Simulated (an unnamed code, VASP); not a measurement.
**Pb in VASP and in the unnamed code**

The input INCAR:

```
PREC = Accurate
ENCUT = 500
EDIFF = 1E-6
ISMEAR = 0
SIGMA = 0.05
LREAL = F
LASPH = T
NELM = 120
ALGO = Normal
ISIF = 2
LWAVE = F
LCHARG = T
GGA = PE
LELF = T
LVHAR = T
NBANDS = 13
GGA_COMPAT = F
```

The input KPOINTS:

```
Automatic mesh
0
Gamma
  8 8 8
```

File POSCAR:

```
Pb
1.0
   -1.9988189641      1.9988189641      1.9988189641
    1.9988189641     -1.9988189641      1.9988189641
    1.9988189641      1.9988189641     -1.9988189641
Pb
1
Direct
    0.0000000000      0.0000000000      0.0000000000
```

Input for the unnamed code:

```yaml
crystal:
  lattice:
    - [-1.9988189641, 1.9988189641, 1.9988189641]
    - [1.9988189641, -1.9988189641, 1.9988189641]
    - [1.9988189641, 1.9988189641, -1.9988189641]
  atoms:
    - { symbol: Pb, position: [0.0, 0.0, 0.0] }
basis:
  ecutwfc: 420
  ecutrho_ratio: 4
kpoints:
  mp_grid: { grid: [8, 8, 8] }
hamiltonian:
  xc: pbe
scf:
  occupations: { method: gaussian, width: 0.05 }
output:
  forces: true
  stress: true
  eigenvalues: true
```

Alike in both runs: task single point; functional PBE; k mesh 8 × 8 × 8; occupations gaussian, width 0.05 eV; no spin polarisation.

|  | VASP | unnamed code |
| --- | --- | --- |
| version | VASP 6.6.1 | unnamed code |
| potentials or method | VASP PAW PBE potentials, release 64 (Pb_d) | scalar-relativistic, plane waves, PAW |
| plane-wave cutoff (eV) | 500 | 420 |
| valence electrons in the cell | 14 | 14 |

```tsv
	VASP	unnamed code	unnamed code less VASP
gap on the k mesh at the Fermi level (eV)	none	none	-
pressure (GPa)	-0.1	0.0	+0.07
```

A gap of «none» marks a metal or a gap that the smearing closes. The functional is the same, so the differences come from potentials, cutoffs and numerics.

Spin-orbit coupling is off throughout.
